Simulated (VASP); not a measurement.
Set up this calculation in VASP 6.6.1, as the native input.

```yaml
Task: single point
Functional: PBE
Potentials_or_basis: VASP PAW PBE potentials, release 64 (Ti_sv, Si, Mo_sv)
Cutoff: 500 eV
k_mesh: 3 × 3 × 4
Occupations: gaussian, width 0.2 eV
Spin: no spin polarisation
Dipole_correction: no
Further_INCAR_settings: ALGO = Normal; EDIFF = 1e-06; NBANDS = 35
```

The structure of TiSi6Mo lies in POSCAR:

```
TiSi6Mo
1.0
    5.1778401576     -0.0000000025      0.0000000000
   -2.5889200766      4.4841411145      0.0000000000
    0.0000000000      0.0000000000      4.9132777937
Ti Si Mo
1 6 1
Direct
    0.3333333333      0.6666666667      0.0000000000
    0.6660685645      0.8330342823      0.5000000000
    0.1669657177      0.8330342823      0.5000000000
    0.1669657177      0.3339314355      0.5000000000
    0.3366599969      0.1683299984      0.0000000000
    0.8316700016      0.1683299984      0.0000000000
    0.8316700016      0.6633400031      0.0000000000
    0.6666666667      0.3333333333      0.5000000000
```

The cell was generated, and may not be a known phase.

One way to write it, as run:

INCAR

```
PREC     = Accurate       # precision mode
ENCUT    = 500            # plane-wave cutoff, eV
EDIFF    = 1E-6           # SCF threshold, eV
ISMEAR   = 0              # smearing method
SIGMA    = 0.2            # smearing width, eV
LREAL    = F              # projectors in reciprocal space
LASPH    = T              # aspherical terms in the spheres
NELM     = 120            # most SCF steps
ALGO     = Normal         # electronic algorithm
ISIF     = 2              # what is computed and relaxed
LWAVE    = F              # write WAVECAR
LCHARG   = T              # write CHGCAR
GGA      = PE             # functional
LELF     = T              # ELF
LVHAR    = T            
NBANDS   = 35             # bands
GGA_COMPAT= F
```

KPOINTS

```
Automatic mesh
0
Gamma
  3 3 4
```

Potentials or basis: VASP PAW PBE potentials, release 64 (Ti_sv, Si, Mo_sv).

Command:

```bash
$ cat potpaw_PBE.64/Ti_sv/POTCAR potpaw_PBE.64/Si/POTCAR potpaw_PBE.64/Mo_sv/POTCAR > POTCAR
$ mpirun -np 1 vasp_std > vasp.out
```

Results of the run:

```
Pressure               : -0.1 GPa
Largest force          : 0.028 eV/Å
Band gap on the k mesh : zero (bands 25 and 26 overlap by 0.74 eV)
```

Caveat: the k points lie up to 0.47 Å⁻¹ apart, too coarse for converged energies and pressures of a metal.

It took 52 s on 1 thread of Intel Xeon 8481C, on a shared host, peak memory 0.24 GiB.
